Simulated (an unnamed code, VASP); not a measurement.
# K3SbI in VASP and in the unnamed code

The input INCAR:

```
SYSTEM = K3SbI
  PREC = Accurate
  ENCUT = 600
  EDIFF = 1E-6
  ISMEAR = 0
  SIGMA = 0.1
  LREAL = .False.
  LASPH = .True.
  NELM = 100
  ALGO = Normal
  ISIF = 3
  LWAVE = .False.
  LCHARG = .False.
  GGA = PE
  IBRION = 2
  NSW = 90
  EDIFFG = -0.04
```

Contents of KPOINTS:

```
regular mesh
0
Gamma
  4 4 4
  0 0 0
```

File POSCAR:

```
K3SbI
1.0
    5.3771530500      0.0000000000      0.0000000000
    0.0000000000      5.3771530500      0.0000000000
    0.0000000000      0.0000000000      5.3771530500
K Sb I
3 1 1
Direct
    0.0000000000      0.5000000000      0.5000000000
    0.5000000000      0.0000000000      0.5000000000
    0.5000000000      0.5000000000      0.0000000000
    0.0000000000      0.0000000000      0.0000000000
    0.5000000000      0.5000000000      0.5000000000
```

Input for the unnamed code:

```yaml
crystal:
  lattice:
    - [5.37715305, 0.0, 0.0]
    - [0.0, 5.37715305, 0.0]
    - [0.0, 0.0, 5.37715305]
  atoms:
    - { symbol: K, position: [0.0, 0.5, 0.5] }
    - { symbol: K, position: [0.5, 0.0, 0.5] }
    - { symbol: K, position: [0.5, 0.5, 0.0] }
    - { symbol: Sb, position: [0.0, 0.0, 0.0] }
    - { symbol: I, position: [0.5, 0.5, 0.5] }
basis:
  ecutwfc: 420
kpoints:
  mp_grid: { grid: [4, 4, 4] }
hamiltonian:
  xc: pbe
scf:
  occupations: { method: gaussian, width: 0.1 }
  lower_state_search: "off"
output:
  forces: true
  stress: true
  eigenvalues: true
relax:
  adjacent_minimum: "off"
  f_tol: 0.04
  max_steps: 70
  cell: { stress_tol: 0.4 }
```

Change from the starting cell: species swapped into the Mn3GaC type (Pm-3m, No. 221).

Alike in both runs: task relaxation of cell and atoms; functional PBE; k mesh 4 × 4 × 4; occupations gaussian, width 0.1 eV; no spin polarisation.

|  | VASP | unnamed code |
| --- | --- | --- |
| version | VASP 6.6.1 | unnamed code |
| potentials or method | VASP PAW PBE potentials, release 64 (K_sv, Sb, I), cutoff 600 eV | scalar-relativistic, plane waves, PAW |
| valence electrons in the cell | 39 | 59 |

VASP gave:

* gap on the k mesh at the Fermi level, each at its own relaxed structure (eV): none
* relaxed volume (Å³/atom): 54.07
* relaxed length of the cell vector where the two differ most in proportion (Å): 6.466

Problem. Estimate the unnamed code's values.

Solution. gap on the k mesh at the Fermi level, each at its own relaxed structure (eV): none; relaxed volume (Å³/atom): 53.55; relaxed length of the cell vector where the two differ most in proportion (Å): 6.445.

A gap of «none» marks a metal or a gap that the smearing closes. VASP's potentials hold 39 valence electrons a cell and the unnamed code's 59, so a difference there can come from the potentials and not from the codes.

Neither program's run includes spin-orbit coupling. Noted on VASP's run: the volume moved by over 15 %.

Run times:

- unnamed code: 47 s of wall time on 1 thread of an Arm Neoverse V2, started by `dft run input.yaml --threads 1 --pin off --max-ram 2048MiB --backend cpu --events-out ev --progress --plain --runs-dir out`.

Each run was timed once on a shared host, so it is rough. The unnamed code's time covers its whole relaxation, of 9 steps. The unnamed code was a development build.
